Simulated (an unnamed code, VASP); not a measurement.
**Mo in VASP and in the unnamed code**

File INCAR:

```
SYSTEM = Mo
ALGO     = Normal         ! electronic algorithm
EDIFF    = 1E-6           ! SCF threshold, eV
ENCUT    = 520            ! plane-wave cutoff, eV
GGA      = PS             ! functional
ISIF     = 2              ! what is computed and relaxed
ISMEAR   = 0              ! smearing method
LASPH    = .True.         ! aspherical terms in the spheres
LCHARG   = .False.        ! write CHGCAR
LREAL    = .False.        ! projectors in reciprocal space
LWAVE    = .False.        ! write WAVECAR
NBANDS   = 13             ! bands
NELM     = 100            ! most SCF steps
PREC     = Accurate       ! precision mode
SIGMA    = 0.15           ! smearing width, eV
```

File KPOINTS:

```
k-points
0
Gamma
  18 18 18
  0 0 0
```

POSCAR

```
Mo
1.0
    2.8038981571      0.0000000000      0.0000000000
   -1.4019490786      2.4282470337      0.0000000000
    0.0000000000      0.0000000000      2.4274216650
Mo
1
Direct
    0.0000000000      0.0000000000      0.5000000000
```

Input for the unnamed code:

```yaml
crystal:
  lattice:
    - [2.8038981571, 0.0, 0.0]
    - [-1.4019490786, 2.4282470337, 0.0]
    - [0.0, 0.0, 2.427421665]
  atoms:
    - { symbol: Mo, position: [0.0, 0.0, 0.5] }
basis:
  ecutwfc: 420
kpoints:
  mp_grid: { grid: [18, 18, 18] }
hamiltonian:
  xc: pbesol
scf:
  occupations: { method: gaussian, width: 0.15 }
output:
  forces: true
  stress: true
  eigenvalues: true
  write_density: true
  write_potential: true
  elf: true
  volumetric_format: npy
```

Change from the starting cell: strain +0.025 along x and y, -0.050 along z, atoms carried along.

Alike in both runs: task single point; functional PBEsol; k mesh 18 × 18 × 18; occupations gaussian, width 0.15 eV; no spin polarisation.

|  | VASP | unnamed code |
| --- | --- | --- |
| version | VASP 6.6.1 | unnamed code |
| potentials or method | VASP PAW PBE potentials, release 64 (Mo_sv) | scalar-relativistic, plane waves, PAW |
| plane-wave cutoff (eV) | 520 | 420 |
| valence electrons in the cell | 14 | 14 |

The unnamed code gave:

- gap on the k mesh at the Fermi level (eV): none
- pressure (GPa): -2.4
- traceless stress, the component that is largest in VASP (GPa): 8.77

Task: Estimate VASP's values.

Result: gap on the k mesh at the Fermi level (eV): none; pressure (GPa): -1.8; traceless stress, the component that is largest in VASP (GPa): 9.27.

VASP's potentials were made for PBE, not for PBEsol. A gap of «none» marks a metal or a gap that the smearing closes. The functional is the same, so the differences come from potentials, cutoffs and numerics.

Run times:

|  | VASP | unnamed code |
| --- | --- | --- |
| wall time | not given | 6.3 s |
| run on | 1 core | 1 thread |
| processor | Intel Xeon Platinum 8559C (Emerald Rapids) | Arm Neoverse V1 |
| launch command | `mpirun -np 1 vasp_std > vasp.out` | `dft run input.yaml --threads 1 --pin off --max-ram 2560MiB --backend cpu --events-out ev --progress --plain --runs-dir out` |

Each run was timed once on a host shared with other jobs, which can slow it. A time includes anything else that the run computed. The unnamed code was a development build.
